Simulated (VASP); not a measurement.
# CrB5 (P6/mmm) in VASP: single point with PBE

Aim: the single point of CrB5 with PBE.

Program: VASP 6.6.1. These are calculated values, not measurements. Logs are shortened: lines on timing, memory, paths and dates and some standing lists are left out, and cuts for length are marked.

## (1) The cell of the first run

The structure is hexagonal, space group P6/mmm (No. 191). The conventional cell has a = 3.332 Å, b = 3.332 Å, c = 4.216 Å, α = 90.00°, β = 90.00°, γ = 120.00°. Within 2.8 Å of Cr (site symmetry 6/mmm) lie 14 B at 2.11 to 2.27 Å. B (site symmetry 3m) has 8 B at 1.79 to 2.42 Å and 3 Cr at 2.27 Å within 2.5 Å. Within 2.8 Å of B (site symmetry 6/mmm) lie 2 Cr at 2.11 Å and 12 B at 2.12 Å.

The cell was generated, and may not be a known phase.

## (2) Single point, PBE

Contents of INCAR:

```
  ALGO = Normal
  EDIFF = 1E-6
  ENCUT = 700
  GGA = PE
  GGA_COMPAT = F
  ISIF = 2
  ISMEAR = 0
  LASPH = T
  LCHARG = F
  LREAL = F
  LWAVE = F
  NBANDS = 24
  NELM = 120
  PREC = Accurate
  SIGMA = 0.1
```

Contents of KPOINTS:

```
k-points
0
Gamma
  12 12 10
```

Contents of POSCAR:

```
CrB5
1.0
    3.3321736267      0.0000000000      0.0000000000
   -1.6660868133      2.8857470106      0.0000000000
    0.0000000000      0.0000000000      4.2164171832
Cr B
1 5
Direct
    0.0000000000      0.0000000000      0.5000000000
    0.3333333333      0.6666666667      0.2125779723
    0.6666666667      0.3333333333      0.2125779723
    0.6666666667      0.3333333333      0.7874220277
    0.3333333333      0.6666666667      0.7874220277
    0.0000000000      0.0000000000      0.0000000000
```

Potentials or basis: VASP PAW PBE potentials, release 64 (Cr_sv, B).

Started as:

```sh
cat potpaw_PBE.64/Cr_sv/POTCAR potpaw_PBE.64/B/POTCAR > POTCAR
mpirun -np 1 vasp_std > vasp.out
```

OUTCAR:

```text
EDIFF = 1E-6
   ENCUT = 700
   GGA = PE
   ISIF = 2
   ISMEAR = 0
   LASPH = T
   LREAL = F
   NELM = 120
   PREC = Accurate

 ion  position               nearest neighbor table
   1  0.000  0.000  0.500-   6 2.11   6 2.11   4 2.27   5 2.27   2 2.27   3 2.27   3 2.27   4 2.27
                             2 2.27   5 2.27   3 2.27   4 2.27   2 2.27   5 2.27
   2  0.333  0.667  0.213-   5 1.79   3 1.92   3 1.92   3 1.92   6 2.12   6 2.12   6 2.12   1 2.27
                             1 2.27   1 2.27
   3  0.667  0.333  0.213-   4 1.79   2 1.92   2 1.92   2 1.92   6 2.12   6 2.12   6 2.12   1 2.27
                             1 2.27   1 2.27
   4  0.667  0.333  0.787-   3 1.79   5 1.92   5 1.92   5 1.92   6 2.12   6 2.12   6 2.12   1 2.27
                             1 2.27   1 2.27
   5  0.333  0.667  0.787-   2 1.79   4 1.92   4 1.92   4 1.92   6 2.12   6 2.12   6 2.12   1 2.27
                             1 2.27   1 2.27
   6  0.000  0.000  0.000-   1 2.11   1 2.11   3 2.12   4 2.12   5 2.12   2 2.12   3 2.12   4 2.12
                             2 2.12   5 2.12   3 2.12   4 2.12   2 2.12   5 2.12

  LATTYP: Found a hexagonal cell.
 ALAT       =     3.3321736267
 C/A-ratio  =     1.2653653908

  Lattice vectors:

 A1 = (   3.3321736267,   0.0000000000,   0.0000000000)
 A2 = (  -1.6660868133,   2.8857470106,   0.0000000000)
 A3 = (   0.0000000000,   0.0000000000,   4.2164171832)

Analysis of symmetry for initial positions (statically):
=====================================================================
 Subroutine PRICEL returns:
 Original cell was already a primitive cell.

 Routine SETGRP: Setting up the symmetry group for a
 hexagonal supercell.

 Subroutine GETGRP returns: Found 24 space group operations
 (whereof 24 operations were pure point group operations)
 out of a pool of 24 trial point group operations.

The static configuration has the point symmetry D_6h.

Analysis of symmetry for dynamics (positions and initial velocities):
=====================================================================
 Subroutine PRICEL returns:
 Original cell was already a primitive cell.

 Routine SETGRP: Setting up the symmetry group for a
 hexagonal supercell.

 Subroutine GETGRP returns: Found 24 space group operations
 (whereof 24 operations were pure point group operations)
 out of a pool of 24 trial point group operations.

The dynamic configuration has the point symmetry D_6h.

 Subroutine INISYM returns: Found 24 space group operations
 (whereof 24 operations are pure point group operations),
 and found     1 'primitive' translations

----------------------------------------------------------------------------------------

                                     Primitive cell

  volume of cell :      40.5443

  direct lattice vectors                    reciprocal lattice vectors
     3.332173627  0.000000000  0.000000000     0.300104410  0.173265362  0.000000000
    -1.666086813  2.885747011  0.000000000     0.000000000  0.346530724  0.000000000
     0.000000000  0.000000000  4.216417183     0.000000000  0.000000000  0.237168182

  length of vectors
     3.332173627  3.332173627  4.216417183     0.346530724  0.346530724  0.237168182

  position of ions in fractional coordinates (direct lattice)
     0.000000000  0.000000000  0.500000000
     0.333333333  0.666666667  0.212577972
     0.666666667  0.333333333  0.212577972
     0.666666667  0.333333333  0.787422028
     0.333333333  0.666666667  0.787422028
     0.000000000  0.000000000  0.000000000

  ion indices of the primitive-cell ions
   primitive index   ion index
                 1           1
                 2           2
                 3           3
                 4           4
                 5           5
                 6           6

----------------------------------------------------------------------------------------

 KPOINTS: k-points

Automatic generation of k-mesh.
 Grid dimensions read from file:
 generate k-points for:   12   12   10

 Generating k-lattice:

  Cartesian coordinates                     Fractional coordinates (reciprocal lattice)
     0.025008701  0.014438780  0.000000000     0.083333333  0.000000000  0.000000000
     0.000000000  0.028877560  0.000000000     0.000000000  0.083333333  0.000000000
     0.000000000  0.000000000  0.023716818     0.000000000  0.000000000  0.100000000

  Length of vectors
     0.028877560  0.028877560  0.023716818

  Shift w.r.t. Gamma in fractional coordinates (k-lattice)
     0.000000000  0.000000000  0.000000000

 Subroutine IBZKPT returns following result:
 ===========================================

 Found    114 irreducible k-points:

 Following reciprocal coordinates:
            Coordinates               Weight
  0.000000  0.000000  0.000000      1.000000
  0.083333  0.000000  0.000000      6.000000
  0.166667  0.000000  0.000000      6.000000
  0.250000  0.000000  0.000000      6.000000
  0.333333  0.000000  0.000000      6.000000
  0.416667  0.000000  0.000000      6.000000
[... 16 lines left out ...]
  0.250000  0.000000  0.100000     12.000000
  0.333333  0.000000  0.100000     12.000000
 [... further k-points ...]
   k-points           NKPTS =    114   k-points in BZ     NKDIM =    114   number of bands    NBANDS=     24
   number of dos      NEDOS =    301   number of ions     NIONS =      6
   total plane-waves  NPLWV =  32400
   dimension x,y,z NGX =    30 NGY =   30 NGZ =   36
   dimension x,y,z NGXF=    60 NGYF=   60 NGZF=   72
   ions per type =               1   5
   NGX,Y,Z   is equivalent  to a cutoff of  14.97, 14.97, 14.19 a.u.
   NGXF,Y,Z  is equivalent  to a cutoff of  29.93, 29.93, 28.39 a.u.
 SYSTEM =  unknown system
   PREC   = accura    normal or accurate (medium, high low for compatibility)
   ISTART =      0    job   : 0-new  1-cont  2-samecut
   ICHARG =      2    charge: 1-file 2-atom 10-const
   ISPIN  =      1    spin polarized calculation?
   LNONCOLLINEAR =      F non collinear calculations
   LSORBIT =      F    spin-orbit coupling
   LASPH  =      T    aspherical Exc in radial PAW
   ENCUT  =  700.0 eV  51.45 Ry    7.17 a.u.   7.19  7.19  9.10*2*pi/ulx,y,z
   NELM   =    120;   NELMIN=  2; NELMDL= -5     # of ELM steps
   EDIFF  = 0.1E-05   stopping-criterion for ELM
   LREAL  =      F    real-space projection
   EDIFFG = 0.1E-04   stopping-criterion for IOM
   NSW    =      0    number of steps for IOM
   IBRION =     -1    ionic relax: 0-MD 1-quasi-New 2-CG
   NFREE  =      0    steps in history (QN), initial steepest desc. (CG)
   ISIF   =      2    stress and relaxation
   ISYM   =      2    0-nonsym 1-usesym 2-fastsym
   POTIM  = 0.5000    time-step for ionic-motion
   TEBEG  =    0.0;   TEEND  =   0.0 temperature during run
   PSTRESS=    0.0 pullay stress
   NELECT =      29.0000    total number of electrons
   NUPDOWN=      -1.0000    fix difference up-down
   EMIN   =  10.00;   EMAX   =-10.00  energy-range for DOS
   EFERMI =   0.00;   METHOD = LEGACY
   ISMEAR =     0;   SIGMA  =   0.10  broadening in eV -4-tet -1-fermi 0-gaus
   EFERMI_NEDOS =   21; number of points for ismear=-14 and -15
   IALGO  =     38    algorithm
   IMIX   =      4    mixing-type and parameters
     AMIX     =   0.40;   BMIX     =  1.00
     AMIX_MAG =   1.60;   BMIX_MAG =  1.00
  volume/ion in A,a.u.               =       6.76        45.60
  Fermi-wavevector in a.u.,A,eV,Ry     =   1.464078  2.766707 29.164438  2.143526
  Thomas-Fermi vector in A             =   2.580097
   LORBIT       =      0    0 simple, 1 ext, 2 COOP (PROOUT), +10 PAW based schemes
   GGA     = PE    functional components
   LHFCALC =     F    Hartree Fock is set to
   AEXX    =    0.0000 exact exchange contribution
   IVDW    =     0    specifies the selected vdW correction
   LEPSILON=     F    determine dielectric tensor
   LRPA    =     F    only Hartree local field effects (RPA)
 non-spin polarized calculation
 Gauss-broadening in eV      SIGMA  =   0.10
  energy-cutoff  :      700.00
  volume of cell :       40.54
 maximum number of plane-waves:      1722
 NGX is ok and might be reduce to    30
   NGX = 15   NGY = 15   NGZ = 19

 number of electron      29.0000016 magnetization

 Free energy of the ion-electron system (eV)
  ---------------------------------------------------
  ext. energy  EPLUGINS =         0.00000000
  ---------------------------------------------------
  free energy    TOTEN  =       -39.18372293 eV

  energy without entropy =      -39.15178346  energy(sigma->0) =      -39.16775319

 E-fermi :  11.3634     XC(G=0): -13.2525

 val. band max:       11.3616579852   @ k =   0.2500   0.0000   0.2000
 cond. band min:      11.3651625754   @ k =   0.3333   0.0833   0.2000
 fundamental gap:      0.0035045902
 Fermi energy:        11.3633878844

 k-point     1 :       0.0000    0.0000    0.0000
  band No.  band energies     occupation
      1     -60.3112      2.00000
      2     -32.0022      2.00000
      3     -31.5868      2.00000
      4     -31.5868      2.00000
      5      -5.7223      2.00000
      6       1.9484      2.00000
[... 16 lines left out ...]
     23      19.7815      0.00000
     24      20.1764      0.00000

 k-point     2 :       0.0833    0.0000    0.0000
  band No.  band energies     occupation
      1     -60.3109      2.00000
      2     -32.0016      2.00000
      3     -31.5911      2.00000
      4     -31.5878      2.00000
      5      -5.6196      2.00000
      6       2.0110      2.00000
[... 16 lines left out ...]
     23      19.8568      0.00000
     24      20.2889      0.00000

 k-point     3 :       0.1667    0.0000    0.0000
  band No.  band energies     occupation
      1     -60.3100      2.00000
      2     -32.0000      2.00000
      3     -31.6026      2.00000
      4     -31.5907      2.00000
      5      -5.3123      2.00000
      6       2.1989      2.00000
[... 16 lines left out ...]
     23      19.8745      0.00000
     24      19.9543      0.00000
[... 514 lines left out ...]
 k-point    23 :       0.2500    0.0000    0.1000
  band No.  band energies     occupation
      1     -60.3088      2.00000
      2     -31.9978      2.00000
      3     -31.6183      2.00000
      4     -31.5946      2.00000
      5      -4.7511      2.00000
      6       1.6569      2.00000
[... 16 lines left out ...]
     23      19.3629      0.00000
     24      19.4346      0.00000

 k-point    24 :       0.3333    0.0000    0.1000
  band No.  band energies     occupation
      1     -60.3077      2.00000
      2     -31.9955      2.00000
      3     -31.6340      2.00000
      4     -31.5985      2.00000
      5      -4.0498      2.00000
      6       0.5795      2.00000
[... 16 lines left out ...]
     23      19.2718      0.00000
     24      19.7889      0.00000

 [... further k-points ...]
[... 5 lines left out ...]
  --------------------------------------------------------------------------------------
  -------------------------------------------------------------------------------------
  Total       -0.0695077     -0.0695077     -0.0648402     -0.0000000     -0.0000000      0.0000000
  in kB       -2.7467194     -2.7467194     -2.5622735     -0.0000000     -0.0000000      0.0000000
  external PRESSURE =      -2.6852374 kB  Pullay stress =       0.0000000 kB

 VOLUME and BASIS-vectors are now :
 -----------------------------------------------------------------------------
  energy-cutoff  :      700.00
  volume of cell :       40.54
      direct lattice vectors                 reciprocal lattice vectors
     3.332173627  0.000000000  0.000000000     0.300104410  0.173265362  0.000000000
    -1.666086813  2.885747011  0.000000000     0.000000000  0.346530724  0.000000000
     0.000000000  0.000000000  4.216417183     0.000000000  0.000000000  0.237168182

 POSITION                                       TOTAL-FORCE (eV/Angst)
 -----------------------------------------------------------------------------------
      0.00000      0.00000      2.10821        -0.000000     -0.000000      0.000000
     -0.00000      1.92383      0.89632        -0.000000      0.000000      0.018200
      1.66609      0.96192      0.89632         0.000000     -0.000000      0.018200
      1.66609      0.96192      3.32010         0.000000     -0.000000     -0.018200
     -0.00000      1.92383      3.32010        -0.000000      0.000000     -0.018200
      0.00000      0.00000      0.00000        -0.000000     -0.000000      0.000000
 -----------------------------------------------------------------------------------
    total drift:                                0.000000      0.000000      0.000000

  FREE ENERGIE OF THE ION-ELECTRON SYSTEM (eV)
  ---------------------------------------------------
  free  energy   TOTEN  =       -39.1837229291 eV

  energy  without entropy=      -39.1517834589  energy(sigma->0) =      -39.16775319
```

Run time: 3.3 min. Hardware: 1 thread of Intel Xeon Platinum 8375C at 2.90GHz (Ice Lake), shared host; peak memory 0.28 GiB.

Results:

```
Free energy            : -39.1837 eV
Pressure               : -0.3 GPa
Largest force          : 0.018 eV/Å
Band gap on the k mesh : zero (an odd number of electrons rules out a gap without spin polarisation)
```

Forces on the atoms (eV/Å):
```
Cr   0.000  0.000  0.000
B    0.000  0.000  0.018
B    0.000  0.000  0.018
B    0.000  0.000 -0.018
B    0.000  0.000 -0.018
B    0.000  0.000  0.000
```

Levels at points of the mesh, in eV from the Fermi level:
```
           k point  band 13  band 14  band 15  band 16  band 17  band 18
(0.00, 0.00, 0.00)    -1.82    -1.82    -0.51     0.17     0.17     1.01
(0.50, 0.00, 0.00)    -3.66    -0.14    -0.06     2.41     2.70     3.20
(0.00, 0.00, 0.50)    -3.71    -2.01    -0.47     1.68     1.70     1.70
(0.50, 0.00, 0.50)    -2.77    -0.07    -0.04     0.80     2.03     3.94
```

Caveat: an odd number of electrons without spin polarisation forces a metal; a magnetic or distorted state may lie lower; the run has no spin polarisation. Spin polarisation is off, so any magnetic state and its effect on volume and gap are missing.
